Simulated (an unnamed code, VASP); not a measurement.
## HfGeF in VASP and in the unnamed code

```
Hf F Ge
1.0
     3.36963    0.00000    0.00000
     0.00000    3.36963    0.00000
     0.00000    0.00000    7.40100
Hf F Ge
2 2 2
Direct
  0.00000 0.50000 0.24100
  0.50000 0.00000 0.75900
  0.00000 0.50000 0.62000
  0.50000 0.00000 0.38000
  0.00000 0.00000 0.00000
  0.50000 0.50000 0.00000
```

Alike in both runs: task relaxation of cell and atoms; functional PBE; k mesh 5 × 5 × 3; collinear spin.

```csv
,VASP,unnamed code
version,VASP 6.6.1,unnamed code
potentials or method,"VASP PAW PBE potentials, release 64 (Hf_pv, F, Ge_d), cutoff 600 eV",PAW plane waves
occupations,"fermi-dirac, width 0.1 eV",fermi-dirac
valence electrons in the cell,62,94
```

The unnamed code gave:

```
gap on the k mesh at the Fermi level, each at its own relaxed structure (eV) : none
net moment per atom (μB)                                                     : 0.00
relaxed volume (Å³/atom)                                                     : 18.01
relaxed cell length with the largest relative difference (Å)                 : 3.859
```

Q: Estimate VASP's values.

A: gap on the k mesh at the Fermi level, each at its own relaxed structure (eV): none; net moment per atom (μB): 0.00; relaxed volume (Å³/atom): 17.70; relaxed cell length with the largest relative difference (Å): 3.826.

A gap of «none» marks a metal or a gap that the smearing closes. VASP's potentials hold 62 valence electrons a cell and the unnamed code's 94, so a difference there can come from the potentials and not from the codes. The unnamed code's warnings: no starting moments.

The k mesh is coarse, so the values compare programs but aren't converged. Neither program's run includes spin-orbit coupling. Noted on VASP's run: the volume moved by over 15 %.

Cost of the runs:

- unnamed code: 83 s of wall time on 1 thread of an Intel Xeon 6975P-C (Granite Rapids), started by `dft run input.yaml --threads 1 --pin off --max-ram 2560MiB --backend cpu --events-out ev --progress --plain --runs-dir out`.

Each run was timed once on a shared host, so it is rough. The unnamed code's time covers its whole relaxation, of 19 steps. The unnamed code was a development build. These times show the scale of the cost.
